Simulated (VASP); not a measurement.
The system is AlN.

```
CELL_PARAMETERS angstrom
3.08862 0.00000 -0.30886
-1.54431 2.67482 0.15443
-0.49436 0.00000 5.00933
ATOMIC_POSITIONS crystal
Al 0.33333 0.66667 0.00152
Al 0.66667 0.33333 0.50152
N 0.33333 0.66667 0.38348
N 0.66667 0.33333 0.88348
```

This cell differs from its parent crystal: engineering shear strain xz -0.2000, normal strain along z +0.0133.

```yaml
Program: VASP 6.6.1
Task: relaxation of the atoms
Functional: LDA
Potentials_or_basis: VASP PAW LDA potentials, release 64 (Al, N)
Cutoff: 520 eV
k_mesh: 9 × 9 × 6
Occupations: gaussian, width 0.05 eV
Spin: no spin polarisation
```

At the start: pressure 1.0 GPa; volume 10.24 Å³/atom.

Problem. How do energy, volume and symmetry change on relaxing?

Solution. Over 11 steps the energy falls by 26.0 meV/atom at a fixed cell; space group Cc (No. 9, to 0.1 Å) before and after.

The path:
```
step  energy change (eV)  largest force (eV/Å)  pressure (GPa)
   1              0.0000                1.4096            1.01
   2             -0.0571                0.8418           -1.87
   3             -0.0993                0.2596           -1.24
   4             -0.1029                0.0942           -1.53
   5             -0.1030                0.0580           -1.49
   6             -0.1034                0.0436           -1.50
   7             -0.1038                0.0309           -1.53
   8             -0.1039                0.0464           -1.58
   9             -0.1040                0.0366           -1.56
  10             -0.1040                0.0406           -1.47
  11             -0.1041                0.0051           -1.52
```

Final structure:
```xyz
4
Lattice="3.0886 0.0000 -0.3089 -1.5443 2.6748 0.1544 -0.4944 0.0000 5.0093" Properties=species:S:1:pos:R:3 pbc="T T T"
Al    0.0350    1.7789    0.0228
Al    1.3321    0.8959    2.3730
N    -0.2253    1.8099    1.9058
N     1.0718    0.8649    4.2560
```

Caveat: the cell differs from its parent crystal (engineering shear strain xz -0.2000, normal strain along z +0.0133).

Timing: the LDA relaxation behind this (4 atoms in its input) took 2.2 min (wall time) on one MPI rank of Intel Xeon 6975P-C (Granite Rapids). Command: `mpirun -np 1 vasp_std > vasp.out`. The host was shared, so the time is rough.
